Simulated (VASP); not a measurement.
Input of a VASP 6.6.1 run:

File INCAR:

```
  ALGO = Normal
  EDIFF = 1E-6
  ENCUT = 600
  GGA_COMPAT = False
  ISIF = 2
  ISMEAR = 0
  LASPH = True
  LCHARG = False
  LREAL = False
  LWAVE = False
  NBANDS = 38
  NELM = 120
  PREC = Accurate
  SIGMA = 0.1
```

File KPOINTS:

```
k-points
0
Gamma
  8 12 8
```

Contents of POSCAR:

```
SiNi
1.0
    5.0435165884      0.0000000000      0.0000000000
    0.0000000000      3.3379681123      0.0000000000
    0.0000000000      0.0000000000      5.4732952396
Si Ni
4 4
Direct
    0.3200717687      0.7500000000      0.0873743237
    0.1799282313      0.2500000000      0.5873743237
    0.8200717687      0.7500000000      0.4126256763
    0.6799282313      0.2500000000      0.9126256763
    0.0091636762      0.2500000000      0.1878423306
    0.4908363238      0.7500000000      0.6878423306
    0.5091636762      0.2500000000      0.3121576694
    0.9908363238      0.7500000000      0.8121576694
```

Potentials or basis: VASP PAW LDA potentials, release 64 (Si, Ni).

Launch:

```sh
$ cat potpaw_LDA.64/Si/POTCAR potpaw_LDA.64/Ni/POTCAR > POTCAR
$ mpirun -np 1 vasp_std > vasp.out
```

(1) Predict the pressure.

(2) What does it give for the largest force?

## Answers

(1) 0.3 GPa.

(2) 0.016 eV/Å.

Time and hardware: the LDA single point behind this (8 atoms in its input) took 12 min of wall time on one MPI rank of virtual AMD Turin. The host was shared with other jobs.
